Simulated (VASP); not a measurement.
# Nb in VASP: further runs, part 2 of 2

VASP 6.6.1. Earlier steps stand in the parts before.

## (3) Single point, PBEsol (strain +0.025 along x and y, +0.025 along z)

The input, INCAR:

```
PREC     = Accurate       # precision mode
ENCUT    = 500            # plane-wave cutoff, eV
EDIFF    = 1E-6           # SCF threshold, eV
ISMEAR   = 0              # smearing method
SIGMA    = 0.15           # smearing width, eV
LREAL    = F              # projectors in reciprocal space
LASPH    = T              # aspherical terms in the spheres
NELM     = 120            # most SCF steps
ALGO     = Normal         # electronic algorithm
ISIF     = 2              # what is computed and relaxed
LWAVE    = F              # write WAVECAR
LCHARG   = T              # write CHGCAR
GGA      = PS             # functional
LELF     = T              # ELF
LVHAR    = T            
NBANDS   = 12             # bands
GGA_COMPAT= F
```

The input, KPOINTS:

```
Automatic mesh
0
Gamma
  20 20 20
```

The input, POSCAR:

```
Nb
1.0
   -1.7055487500      1.7055487500      1.7055487500
    1.7055487500     -1.7055487500      1.7055487500
    1.7055487500      1.7055487500     -1.7055487500
Nb
1
Direct
    0.0000000000      0.0000000000      0.0000000000
```

Potentials or basis: VASP PAW PBE potentials, release 64 (Nb_sv).

Command:

```bash
$ cat potpaw_PBE.64/Nb_sv/POTCAR > POTCAR
$ mpirun -np 1 vasp_std > vasp.out
```

OUTCAR:

```text
PREC = Accurate
   ENCUT = 500
   EDIFF = 1E-6
   ISMEAR = 0
   LREAL = F
   LASPH = T
   NELM = 120
   ISIF = 2
   GGA = PS

 ion  position               nearest neighbor table
   1  0.000  0.000  0.000-

  LATTYP: Found a body centered cubic cell.
 ALAT       =     3.4110975000

  Lattice vectors:

 A1 = (  -1.7055487500,   1.7055487500,   1.7055487500)
 A2 = (   1.7055487500,  -1.7055487500,   1.7055487500)
 A3 = (   1.7055487500,   1.7055487500,  -1.7055487500)

Analysis of symmetry for initial positions (statically):
=====================================================================
 Subroutine PRICEL returns:
 Original cell was already a primitive cell.

 Routine SETGRP: Setting up the symmetry group for a
 body centered cubic supercell.

 Subroutine GETGRP returns: Found 48 space group operations
 (whereof 48 operations were pure point group operations)
 out of a pool of 48 trial point group operations.

The static configuration has the point symmetry O_h .

Analysis of symmetry for dynamics (positions and initial velocities):
=====================================================================
 Subroutine PRICEL returns:
 Original cell was already a primitive cell.

 Routine SETGRP: Setting up the symmetry group for a
 body centered cubic supercell.

 Subroutine GETGRP returns: Found 48 space group operations
 (whereof 48 operations were pure point group operations)
 out of a pool of 48 trial point group operations.

The dynamic configuration has the point symmetry O_h .

 Subroutine INISYM returns: Found 48 space group operations
 (whereof 48 operations are pure point group operations),
 and found     1 'primitive' translations

----------------------------------------------------------------------------------------

[... 114 lines left out ...]
   LORBIT       =      0    0 simple, 1 ext, 2 COOP (PROOUT), +10 PAW based schemes
   GGA     = PS    functional components
   LHFCALC =     F    Hartree Fock is set to
   AEXX    =    0.0000 exact exchange contribution
   IVDW    =     0    specifies the selected vdW correction
   LEPSILON=     F    determine dielectric tensor
   LRPA    =     F    only Hartree local field effects (RPA)
 non-spin polarized calculation
 Gauss-broadening in eV      SIGMA  =   0.15
  energy-cutoff  :      500.00
  volume of cell :       19.85
 maximum number of plane-waves:       531
 NGX is ok and might be reduce to    24

 number of electron      13.0000001 magnetization

 Free energy of the ion-electron system (eV)
  ---------------------------------------------------
  ext. energy  EPLUGINS =         0.00000000
  ---------------------------------------------------
  free energy    TOTEN  =       -10.81379280 eV

  energy without entropy =      -10.79427802  energy(sigma->0) =      -10.80403541

 E-fermi :   9.7534     XC(G=0): -12.1350

 val. band max:        9.7455406360   @ k =   0.3000   0.1500   0.0500
 cond. band min:       9.7577128123   @ k =  -0.3000   0.4500   0.1500
 fundamental gap:      0.0121721763
 Fermi energy:         9.7533502646

 k-point     1 :       0.0000    0.0000    0.0000
  band No.  band energies     occupation
      1     -44.6690      2.00000
      2     -20.1628      2.00000
      3     -20.1628      2.00000
      4     -20.1628      2.00000
      5       3.9805      2.00000
      6      10.1294      0.00039
      7      10.1294      0.00039
      8      10.1294      0.00039
      9      12.7271      0.00000
     10      12.7271      0.00000
     11      23.6803      0.00000
     12      23.6803      0.00000
[... 331 lines left out ...]
 k-point    24 :       0.2500    0.1000    0.0000
  band No.  band energies     occupation
      1     -44.5539      2.00000
      2     -20.8452      2.00000
      3     -20.3871      2.00000
      4     -20.2017      2.00000
      5       6.4730      2.00000
      6       8.8853      2.00000
      7       9.4582      1.99461
      8      12.1832      0.00000
      9      13.1566      0.00000
     10      13.4023      0.00000
     11      22.9485      0.00000
     12      23.7515      0.00000

 [... further k-points ...]

------------------------ aborting loop because EDIFF is reached ----------------------------------------

  FORCE on cell =-STRESS in cart. coord.  units (eV):
  Direction    XX          YY          ZZ          XY          YZ          ZX
  --------------------------------------------------------------------------------------
  -------------------------------------------------------------------------------------
  Total       -2.2595467     -2.2595467     -2.2595467      0.0000000     -0.0000000      0.0000000
  in kB     -182.4229638   -182.4229638   -182.4229638      0.0000000     -0.0000000      0.0000000
  external PRESSURE =    -182.4229638 kB  Pullay stress =       0.0000000 kB

 VOLUME and BASIS-vectors are now :
 -----------------------------------------------------------------------------
  energy-cutoff  :      500.00
  volume of cell :       19.85
      direct lattice vectors                 reciprocal lattice vectors
    -1.705548750  1.705548750  1.705548750     0.000000000  0.293160779  0.293160779
     1.705548750 -1.705548750  1.705548750     0.293160779  0.000000000  0.293160779
     1.705548750  1.705548750 -1.705548750     0.293160779  0.293160779  0.000000000

 POSITION                                       TOTAL-FORCE (eV/Angst)
 -----------------------------------------------------------------------------------
      0.00000      0.00000      0.00000         0.000000      0.000000      0.000000
 -----------------------------------------------------------------------------------
    total drift:                                0.000000      0.000000      0.000000

  FREE ENERGIE OF THE ION-ELECTRON SYSTEM (eV)
  ---------------------------------------------------
  free  energy   TOTEN  =       -10.8137928032 eV

  energy  without entropy=      -10.7942780185  energy(sigma->0) =      -10.80403541
```

Wall time 26 s (1 thread of Intel Xeon 8481C, shared host); peak memory 0.18 GiB.

Results:

```yaml
Free_energy: -10.8138 eV
Pressure: -18.2 GPa
Band_gap_on_the_k_mesh: zero (an odd number of electrons rules out a gap without spin polarisation)
```

Levels at points of the mesh, in eV from the Fermi level:
```
           k point  band 2  band 3  band 4  band 5  band 6  band 7  band 8  band 9  band 10  band 11
(0.00, 0.00, 0.00)  -29.92  -29.92  -29.92   -5.77    0.38    0.38    0.38    2.97     2.97    13.93
(0.50, 0.00, 0.00)  -30.92  -30.24  -29.92   -3.36   -1.41    1.85    2.95    3.56     5.65    10.60
(0.50, 0.50, 0.50)  -30.61  -30.61  -30.61   -3.22   -3.22    4.99    4.99    4.99     8.26     8.26
```

Caveat: the cell differs from its parent crystal (strain +0.025 along x and y, +0.025 along z); the cell stands under tension; the PAW data sets were made with another functional, which shifts forces and pressure a little.

## (4) Single point, PBEsol (strain -0.025 along x and y, +0.000 along z)

The input, INCAR:

```
PREC     = Accurate       # precision mode
ENCUT    = 500            # plane-wave cutoff, eV
EDIFF    = 1E-6           # SCF threshold, eV
ISMEAR   = 0              # smearing method
SIGMA    = 0.15           # smearing width, eV
LREAL    = False          # projectors in reciprocal space
LASPH    = True           # aspherical terms in the spheres
NELM     = 120            # most SCF steps
ALGO     = Normal         # electronic algorithm
ISIF     = 2              # what is computed and relaxed
LWAVE    = False          # write WAVECAR
LCHARG   = False          # write CHGCAR
GGA      = PS             # functional
NBANDS   = 12             # bands
GGA_COMPAT= False
```

The input, KPOINTS:

```
regular mesh
0
Gamma
  20 20 20
```

The input, POSCAR:

```
Nb
1.0
   -1.6223512500      1.6223512500      1.6639500000
    1.6223512500     -1.6223512500      1.6639500000
    1.6223512500      1.6223512500     -1.6639500000
Nb
1
Direct
    0.0000000000      0.0000000000      0.0000000000
```

Command:

```bash
$ cat potpaw_PBE.64/Nb_sv/POTCAR > POTCAR
$ mpirun -np 1 vasp_std > vasp.out
```

Run time: 1.8 min. Hardware: 1 thread of Intel Xeon 8481C, shared host; peak memory 0.24 GiB.

It converged, with:

```yaml
Free_energy: -10.9576 eV
Pressure: -0.4 GPa
Band_gap_on_the_k_mesh: zero (an odd number of electrons rules out a gap without spin polarisation)
```

Stress tensor (GPa, compression positive):
```
 0.66  0.00  0.00
 0.00  0.66  0.00
 0.00  0.00 -2.65
```

Levels at points of the mesh, in eV from the Fermi level:
```
           k point  band 2  band 3  band 4  band 5  band 6  band 7  band 8  band 9  band 10  band 11
(0.00, 0.00, 0.00)  -29.49  -29.49  -29.49   -6.03    0.26    0.26    0.55    3.15     3.54    13.99
(0.50, 0.00, 0.00)  -30.99  -29.95  -29.50   -3.85   -1.65    2.35    3.23    4.10     6.61    11.72
(0.50, 0.50, 0.00)  -30.98  -29.98  -29.53   -3.89   -1.96    2.54    3.66    4.24     6.68    11.65
(0.50, 0.50, 0.50)  -30.56  -30.48  -30.48   -3.94   -3.87    5.76    5.86    5.86     8.88     9.48
```

Caveat: the cell differs from its parent crystal (strain -0.025 along x and y, +0.000 along z); the PAW data sets were made with another functional, which shifts forces and pressure a little.

## (5) Single point, PBEsol (strain -0.050 along x and y, -0.050 along z)

The input, INCAR:

```
PREC = Accurate
ENCUT = 500
EDIFF = 1E-6
ISMEAR = 0
SIGMA = 0.15
LREAL = False
LASPH = True
NELM = 120
ALGO = Normal
ISIF = 2
LWAVE = False
LCHARG = True
GGA = PS
LELF = True
LVHAR = True
NBANDS = 12
GGA_COMPAT = False
```

The input, KPOINTS:

```
Automatic mesh
0
Gamma
  20 20 20
```

The input, POSCAR:

```
Nb
1.0
   -1.5807525000      1.5807525000      1.5807525000
    1.5807525000     -1.5807525000      1.5807525000
    1.5807525000      1.5807525000     -1.5807525000
Nb
1
Direct
    0.0000000000      0.0000000000      0.0000000000
```

Command:

```bash
$ cat potpaw_PBE.64/Nb_sv/POTCAR > POTCAR
$ mpirun -np 1 vasp_std > vasp.out
```

Wall time 20 s (1 thread of Intel Xeon 8481C, shared host); peak memory 0.16 GiB.

Results (log left out):

| Quantity | Value |
| --- | --- |
| Free energy | -10.8507 eV |
| Pressure | 22.3 GPa |
| Band gap on the k mesh | zero (an odd number of electrons rules out a gap without spin polarisation) |

Levels at points of the mesh, in eV from the Fermi level:
| k point | band 2 | band 3 | band 4 | band 5 | band 6 | band 7 | band 8 | band 9 | band 10 | band 11 |
| --- | --- | --- | --- | --- | --- | --- | --- | --- | --- | --- |
| (0.00, 0.00, 0.00) | -29.12 | -29.12 | -29.12 | -6.16 | 0.30 | 0.30 | 0.30 | 3.67 | 3.67 | 14.54 |
| (0.50, 0.00, 0.00) | -31.16 | -29.75 | -29.15 | -4.33 | -2.11 | 3.04 | 3.80 | 4.60 | 7.55 | 12.01 |
| (0.50, 0.50, 0.50) | -30.49 | -30.49 | -30.49 | -4.58 | -4.58 | 6.59 | 6.59 | 6.59 | 10.25 | 10.25 |

Caveat: the cell differs from its parent crystal (strain -0.050 along x and y, -0.050 along z); the cell stands under pressure; the PAW data sets were made with another functional, which shifts forces and pressure a little.

## (6) Overview

```csv
cell,gap on the mesh (eV),pressure (GPa)
"a = 2.907 Å, angles 108.1, 108.1, 112.1°, 1 atom",none,-12.1
"a = 2.954 Å, angles 109.5°, 1 atom",none,-18.2
"a = 2.834 Å, angles 110.2, 110.2, 108.1°, 1 atom",none,-0.4
"a = 2.738 Å, angles 109.5°, 1 atom",none,22.3
```

Alike in all rows: task single point; level PBEsol; potentials or basis VASP PAW PBE potentials, release 64 (Nb_sv); no spin polarisation; k mesh 20 × 20 × 20; cutoff (eV) 500; smearing gaussian 0.15 eV.

Caveats: the PAW data sets were made with another functional, which shifts forces and pressure a little; the cell stands under tension (at least some runs); the cell stands under pressure (at least some runs).

Absolute energies hang on the potentials; compare differences alone.
